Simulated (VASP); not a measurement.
# SiO2 (C2) in VASP: relaxation of cell and atoms with PBE

Aim: the relaxation of cell and atoms of SiO2 with PBE.

Everything below comes from runs of VASP 6.6.1. Logs are shortened: lines on timing, memory, paths and dates and some standing lists are left out, and cuts for length are marked.

### 1 The cell of the first run

It takes space group C2 (No. 5, monoclinic). The conventional cell has a = 8.691 Å, b = 5.042 Å, c = 5.510 Å, α = 90.00°, β = 90.26°, γ = 90.00°. Si (site symmetry 2) has 4 O at 1.62 to 1.63 Å within 2.2 Å. Si (site symmetry 1) has 4 O at 1.62 to 1.63 Å within 2.2 Å. Within 2.2 Å of O (site symmetry 1) lie 2 Si at 1.63 Å. O (site symmetry 1) has 2 Si at 1.62 to 1.63 Å within 2.2 Å. O (site symmetry 1) has 2 Si at 1.62 to 1.63 Å within 2.2 Å.

### 2 Relaxation of cell and atoms, PBE

File INCAR:

```
SYSTEM = SiO2
PREC = Accurate
ENCUT = 600
EDIFF = 1E-6
ISMEAR = 0
SIGMA = 0.02
LREAL = .False.
LASPH = .True.
NELM = 100
ALGO = Normal
ISIF = 3
LWAVE = .False.
LCHARG = .False.
GGA = PE
IBRION = 2
NSW = 100
EDIFFG = -0.01
```

File KPOINTS:

```
regular mesh
0
Gamma
  6 6 4
  0 0 0
```

File POSCAR:

```
SiO2
1.0
    4.3452523148     -2.5209237741      0.0000000000
    4.3452523148      2.5209237741      0.0000000000
   -0.0250429593      0.0000000000      5.5104137457
Si O
3 6
Direct
    0.5207145564      0.4792854436      0.5000000000
    0.0013714169      0.5233859490      0.8333687209
    0.4766140510      0.9986285831      0.1666312791
    0.2541062873      0.5888675628      0.7050087942
    0.8379905272      0.4188705199      0.6275628054
    0.5811294801      0.1620094728      0.3724371946
    0.4111324372      0.7458937127      0.2949912058
    0.1639356300      0.2509909704      0.0336401065
    0.7490090296      0.8360643700      0.9663598935
```

Potentials or basis: VASP PAW PBE potentials, release 64 (Si, O).

The run is started by

```console
$ cat potpaw_PBE.64/Si/POTCAR potpaw_PBE.64/O/POTCAR > POTCAR
$ mpirun -np 1 vasp_std > vasp.out
```

OUTCAR:

```text
SYSTEM = SiO2
   PREC = Accurate
   ENCUT = 600
   EDIFF = 1E-6
   ISMEAR = 0
   LREAL = .False.
   LASPH = .True.
   NELM = 100
   ISIF = 3
   GGA = PE
   IBRION = 2
   NSW = 100
   EDIFFG = -0.01

 ion  position               nearest neighbor table
   1  0.521  0.479  0.500-   5 1.62   6 1.62   4 1.63   7 1.63   3 3.11   2 3.11   3 3.12   2 3.12

   2  0.001  0.523  0.833-   9 1.62   4 1.63   5 1.63   8 1.63   1 3.11   1 3.12   3 3.13   3 3.13

   3  0.477  0.999  0.167-   8 1.62   7 1.63   6 1.63   9 1.63   1 3.11   1 3.12   2 3.13   2 3.13

   4  0.254  0.589  0.705-   2 1.63   1 1.63
   5  0.838  0.419  0.628-   1 1.62   2 1.63
   6  0.581  0.162  0.372-   1 1.62   3 1.63
   7  0.411  0.746  0.295-   3 1.63   1 1.63
   8  0.164  0.251  0.034-   3 1.62   2 1.63
   9  0.749  0.836  0.966-   2 1.62   3 1.63

  LATTYP: Found a base centered monoclinic cell.
 ALAT       =     8.6905046296
 B/A-ratio  =     0.5801559015
 C/A-ratio  =     0.6340794794
 COS(beta)  =    -0.0045446135

  Lattice vectors:

 A1 = (   4.3452523148,  -2.5209237741,   0.0000000000)
 A2 = (   4.3452523148,   2.5209237741,   0.0000000000)
 A3 = (  -0.0250429593,   0.0000000000,   5.5104137457)

Analysis of symmetry for initial positions (statically):
=====================================================================
 Subroutine PRICEL returns:
 Original cell was already a primitive cell.

 Routine SETGRP: Setting up the symmetry group for a
 base centered monoclinic supercell.

 Subroutine GETGRP returns: Found  2 space group operations
 (whereof  2 operations were pure point group operations)
 out of a pool of  4 trial point group operations.

The static configuration has the point symmetry C_2 .

Analysis of symmetry for dynamics (positions and initial velocities):
=====================================================================
 Subroutine PRICEL returns:
 Original cell was already a primitive cell.

 Routine SETGRP: Setting up the symmetry group for a
 base centered monoclinic supercell.

 Subroutine GETGRP returns: Found  2 space group operations
 (whereof  2 operations were pure point group operations)
 out of a pool of  4 trial point group operations.

The dynamic configuration has the point symmetry C_2 .

 Subroutine INISYM returns: Found  2 space group operations
 (whereof  2 operations are pure point group operations),
 and found     1 'primitive' translations

----------------------------------------------------------------------------------------

                                     Primitive cell

  volume of cell :     120.7227

  direct lattice vectors                    reciprocal lattice vectors
     4.345252315 -2.520923774  0.000000000     0.115068117 -0.198339992  0.000522946
     4.345252315  2.520923774  0.000000000     0.115068117  0.198339992  0.000522946
    -0.025042959  0.000000000  5.510413746     0.000000000  0.000000000  0.181474576

  length of vectors
     5.023571872  5.023571872  5.510470651     0.229302632  0.229302632  0.181474576

  position of ions in fractional coordinates (direct lattice)
     0.520714556  0.479285444  0.500000000
     0.001371417  0.523385949  0.833368721
     0.476614051  0.998628583  0.166631279
     0.254106287  0.588867563  0.705008794
     0.837990527  0.418870520  0.627562805
     0.581129480  0.162009473  0.372437195
     0.411132437  0.745893713  0.294991206
     0.163935630  0.250990970  0.033640107
     0.749009030  0.836064370  0.966359893

  ion indices of the primitive-cell ions
   primitive index   ion index
                 1           1
                 2           2
                 3           3
                 4           4
                 5           5
                 6           6
                 7           7
                 8           8
                 9           9

----------------------------------------------------------------------------------------

 KPOINTS: regular mesh

Automatic generation of k-mesh.
 Grid dimensions read from file:
 generate k-points for:    6    6    4

 Generating k-lattice:

  Cartesian coordinates                     Fractional coordinates (reciprocal lattice)
     0.019178019 -0.033056665  0.000087158     0.166666667  0.000000000 -0.000000000
     0.019178019  0.033056665  0.000087158     0.000000000  0.166666667 -0.000000000
     0.000000000  0.000000000  0.045368644     0.000000000  0.000000000  0.250000000

  Length of vectors
     0.038217105  0.038217105  0.045368644

  Shift w.r.t. Gamma in fractional coordinates (k-lattice)
     0.000000000  0.000000000  0.000000000

 Subroutine IBZKPT returns following result:
 ===========================================

 Found     47 irreducible k-points:

 Following reciprocal coordinates:
            Coordinates               Weight
  0.000000  0.000000  0.000000      1.000000
  0.166667  0.000000  0.000000      4.000000
  0.333333 -0.000000 -0.000000      4.000000
  0.500000  0.000000  0.000000      2.000000
  0.166667  0.166667  0.000000      2.000000
  0.333333  0.166667  0.000000      4.000000
[... 16 lines left out ...]
 -0.333333  0.166667  0.250000      4.000000
 -0.166667  0.166667  0.250000      4.000000
 [... further k-points ...]
   k-points           NKPTS =     47   k-points in BZ     NKDIM =     47   number of bands    NBANDS=     29
   number of dos      NEDOS =    301   number of ions     NIONS =      9
   total plane-waves  NPLWV =  76800
   dimension x,y,z NGX =    40 NGY =   40 NGZ =   48
   dimension x,y,z NGXF=    80 NGYF=   80 NGZF=   96
   ions per type =               3   6
   NGX,Y,Z   is equivalent  to a cutoff of  13.24, 13.24, 14.48 a.u.
   NGXF,Y,Z  is equivalent  to a cutoff of  26.47, 26.47, 28.96 a.u.
 SYSTEM =  SiO2
   PREC   = accura    normal or accurate (medium, high low for compatibility)
   ISTART =      0    job   : 0-new  1-cont  2-samecut
   ICHARG =      2    charge: 1-file 2-atom 10-const
   ISPIN  =      1    spin polarized calculation?
   LNONCOLLINEAR =      F non collinear calculations
   LSORBIT =      F    spin-orbit coupling
   LASPH  =      T    aspherical Exc in radial PAW
   ENCUT  =  600.0 eV  44.10 Ry    6.64 a.u.  10.03 10.03 11.01*2*pi/ulx,y,z
   NELM   =    100;   NELMIN=  2; NELMDL= -5     # of ELM steps
   EDIFF  = 0.1E-05   stopping-criterion for ELM
   LREAL  =      F    real-space projection
   EDIFFG = -.1E-01   stopping-criterion for IOM
   NSW    =    100    number of steps for IOM
   IBRION =      2    ionic relax: 0-MD 1-quasi-New 2-CG
   NFREE  =      1    steps in history (QN), initial steepest desc. (CG)
   ISIF   =      3    stress and relaxation
   ISYM   =      2    0-nonsym 1-usesym 2-fastsym
   POTIM  = 0.5000    time-step for ionic-motion
   TEBEG  =    0.0;   TEEND  =   0.0 temperature during run
   PSTRESS=    0.0 pullay stress
   NELECT =      48.0000    total number of electrons
   NUPDOWN=      -1.0000    fix difference up-down
   EMIN   =  10.00;   EMAX   =-10.00  energy-range for DOS
   EFERMI =   0.00;   METHOD = LEGACY
   ISMEAR =     0;   SIGMA  =   0.02  broadening in eV -4-tet -1-fermi 0-gaus
   EFERMI_NEDOS =   21; number of points for ismear=-14 and -15
   IALGO  =     38    algorithm
   IMIX   =      4    mixing-type and parameters
     AMIX     =   0.40;   BMIX     =  1.00
     AMIX_MAG =   1.60;   BMIX_MAG =  1.00
  volume/ion in A,a.u.               =      13.41        90.52
  Fermi-wavevector in a.u.,A,eV,Ry     =   1.203813  2.274876 19.717089  1.449165
  Thomas-Fermi vector in A             =   2.339556
   LORBIT       =      0    0 simple, 1 ext, 2 COOP (PROOUT), +10 PAW based schemes
   GGA     = PE    functional components
   LHFCALC =     F    Hartree Fock is set to
   AEXX    =    0.0000 exact exchange contribution
   IVDW    =     0    specifies the selected vdW correction
   LEPSILON=     F    determine dielectric tensor
   LRPA    =     F    only Hartree local field effects (RPA)
 conjugate gradient relaxation of ions
 non-spin polarized calculation
 Gauss-broadening in eV      SIGMA  =   0.02
  energy-cutoff  :      600.00
  volume of cell :      120.72
 maximum number of plane-waves:      4051
   NGX = 21   NGY = 21   NGZ = 23

--------------------------------------- Ionic step        1  -------------------------------------------

 number of electron      48.0000002 magnetization

 Free energy of the ion-electron system (eV)
  ---------------------------------------------------
  ext. energy  EPLUGINS =         0.00000000
  ---------------------------------------------------
  free energy    TOTEN  =       -71.16841958 eV

  energy without entropy =      -71.16841958  energy(sigma->0) =      -71.16841958

------------------------ aborting loop because EDIFF is reached ----------------------------------------

  FORCE on cell =-STRESS in cart. coord.  units (eV):
  Direction    XX          YY          ZZ          XY          YZ          ZX
  --------------------------------------------------------------------------------------
  -------------------------------------------------------------------------------------
  Total       -0.0940517     -0.0682646     -0.0030515      0.0000000      0.0000000      0.0517344
  in kB       -1.2482117     -0.9059769     -0.0404978      0.0000000      0.0000000      0.6865954
  external PRESSURE =      -0.7315621 kB  Pullay stress =       0.0000000 kB
[... 110 lines left out ...]
  FREE ENERGIE OF THE ION-ELECTRON SYSTEM (eV)
  ---------------------------------------------------
  free  energy   TOTEN  =       -71.1686821258 eV

  energy  without entropy=      -71.1686821258  energy(sigma->0) =      -71.16868213

[... ionic steps 4 to 30 ...]

--------------------------------------- Ionic step       31  -------------------------------------------

 number of electron      47.9999989 magnetization

------------------------ aborting loop because EDIFF is reached ----------------------------------------

  FORCE on cell =-STRESS in cart. coord.  units (eV):
  Direction    XX          YY          ZZ          XY          YZ          ZX
  --------------------------------------------------------------------------------------
  -------------------------------------------------------------------------------------
  Total        0.0114785     -0.0869456      0.0045355      0.0000000      0.0000000      0.0077915
  in kB        0.1532301     -1.1606629      0.0605455      0.0000000      0.0000000      0.1040111
  external PRESSURE =      -0.3156291 kB  Pullay stress =       0.0000000 kB
[... 71 lines left out ...]
  energy  without entropy=      -71.1697211166  energy(sigma->0) =      -71.16972112

--------------------------------------- Ionic step       33  -------------------------------------------

 number of electron      47.9999989 magnetization

 Free energy of the ion-electron system (eV)
  ---------------------------------------------------
  ext. energy  EPLUGINS =         0.00000000
  ---------------------------------------------------
  free energy    TOTEN  =       -71.16974787 eV

  energy without entropy =      -71.16974787  energy(sigma->0) =      -71.16974787

 E-fermi :   0.7977     XC(G=0):  -8.9099

 val. band max:        0.6488667813   @ k =  -0.3333   0.3333   0.0000
 cond. band min:       6.3409184679   @ k =   0.0000   0.0000   0.0000
 fundamental gap:      5.6920516866
 Fermi energy:         0.7976669637

 k-point     1 :       0.0000    0.0000    0.0000
  band No.  band energies     occupation
      1     -18.5996      2.00000
      2     -17.1579      2.00000
      3     -17.1562      2.00000
      4     -16.5609      2.00000
      5     -16.5216      2.00000
      6     -16.5211      2.00000
[... 757 lines left out ...]
     28      10.1528      0.00000
     29      10.6113      0.00000

 [... further k-points ...]

------------------------ aborting loop because EDIFF is reached ----------------------------------------

  FORCE on cell =-STRESS in cart. coord.  units (eV):
  Direction    XX          YY          ZZ          XY          YZ          ZX
  --------------------------------------------------------------------------------------
  -------------------------------------------------------------------------------------
  Total        0.0285554     -0.0581821      0.0258497      0.0000000      0.0000000      0.0132683
  in kB        0.3813010     -0.7769065      0.3451719      0.0000000      0.0000000      0.1771721
  external PRESSURE =      -0.0168112 kB  Pullay stress =       0.0000000 kB
[... 24 lines left out ...]
  FREE ENERGIE OF THE ION-ELECTRON SYSTEM (eV)
  ---------------------------------------------------
  free  energy   TOTEN  =       -71.1697478680 eV

  energy  without entropy=      -71.1697478680  energy(sigma->0) =      -71.16974787

 reached required accuracy - stopping structural energy minimisation
```

It took 35 min on 1 thread of Intel Xeon Platinum 8259CL at 2.50GHz (Skylake/Cascade Lake), shared host; peak memory 0.36 GiB.

Results:

| Property | Result |
| --- | --- |
| Free energy | -71.1697 eV |
| Relaxed volume | 13.33 Å³/atom |
| Relaxed cell | a = 5.015 Å, b = 5.015 Å, c = 5.504 Å, α = 90.02°, β = 90.02°, γ = 60.08° |
| Space group after relaxing (to 0.1 Å) | P3_121 (No. 152) |
| Energy gained by relaxing | 0.1 meV/atom |
| Ionic steps | 33 |
| Pressure after relaxing | 0.0 GPa |
| Largest force after relaxing | 0.009 eV/Å |
| Band gap on the k mesh | 5.69 eV (least direct gap 6.02 eV) |

Forces in eV/Å, atoms in the order of the input:
```
Si   0.000 -0.005  0.000
Si   0.001  0.003 -0.005
Si  -0.001  0.003  0.005
O   -0.003  0.003 -0.006
O    0.005 -0.006 -0.001
O   -0.005 -0.006  0.001
O    0.003  0.003  0.006
O   -0.001  0.002 -0.009
O    0.001  0.002  0.009
```

Stress tensor (GPa, compression positive):
```
 0.04  0.00  0.02
 0.00 -0.08  0.00
 0.02  0.00  0.03
```

The path:
```csv
step,energy change (eV),largest force (eV/Å),pressure (GPa),volume (Å³)
1,0.0000,0.0834,-0.07,120.72
2,0.0010,0.2165,0.07,120.62
3,-0.0003,0.0376,-0.04,120.69
4,-0.0004,0.0359,0.04,120.62
5,-0.0004,0.0456,0.05,120.61
6,-0.0006,0.0251,0.03,120.60
7,-0.0006,0.0286,0.02,120.60
8,-0.0006,0.0204,-0.02,120.61
9,-0.0006,0.0254,-0.03,120.61
10,-0.0007,0.0132,-0.02,120.59
11,-0.0007,0.0231,0.00,120.57
12,-0.0007,0.0207,0.01,120.56
13,-0.0008,0.0140,0.02,120.54
14,-0.0008,0.0156,0.05,120.49
15,-0.0008,0.0135,0.02,120.49
16,-0.0008,0.0167,-0.01,120.50
17,-0.0008,0.0146,-0.03,120.50
18,-0.0009,0.0158,-0.03,120.50
19,-0.0009,0.0228,-0.05,120.50
20,-0.0009,0.0202,-0.05,120.49
21,-0.0010,0.0158,-0.04,120.46
22,-0.0010,0.0210,-0.02,120.40
23,-0.0010,0.0278,-0.01,120.38
24,-0.0011,0.0193,-0.01,120.35
25,-0.0011,0.0232,0.02,120.29
26,-0.0011,0.0186,0.02,120.27
27,-0.0012,0.0237,0.01,120.21
28,-0.0012,0.0328,0.01,120.19
29,-0.0012,0.0234,0.00,120.16
30,-0.0013,0.0283,-0.05,120.08
31,-0.0013,0.0126,-0.03,120.02
32,-0.0013,0.0148,-0.03,120.01
33,-0.0013,0.0091,0.00,119.99
```

Final structure:
```
Si O
1.0
     4.34176   -2.51060    0.00909
     4.34176    2.51060    0.00909
    -0.01348    0.00000    5.50372
Si O
3 6
Direct
  0.52340 0.47660 0.50000
  0.99973 0.52448 0.83352
  0.47552 0.00027 0.16648
  0.25658 0.58602 0.70643
  0.84147 0.41548 0.62719
  0.58452 0.15853 0.37281
  0.41398 0.74342 0.29357
  0.15764 0.25683 0.03923
  0.74317 0.84236 0.96077
```

Levels at points of the mesh, in eV from the valence-band top:
```tsv
k point	band 21	band 22	band 23	band 24	band 25	band 26	band 27	band 28
(0.00, 0.00, 0.00)	-0.94	-0.52	-0.33	-0.33	5.69	9.08	9.08	9.35
(0.50, 0.00, 0.00)	-1.02	-0.80	-0.26	-0.02	7.85	8.63	9.44	9.51
(0.50, 0.50, 0.00)	-1.02	-0.80	-0.26	-0.02	7.85	8.64	9.45	9.51
(0.00, 0.00, 0.50)	-1.14	-0.13	-0.13	-0.12	7.59	7.59	8.79	9.56
(0.50, 0.00, 0.50)	-0.85	-0.77	-0.60	-0.21	8.40	8.96	9.42	9.58
(0.50, 0.50, 0.50)	-0.84	-0.77	-0.60	-0.21	8.40	8.97	9.41	9.58
```
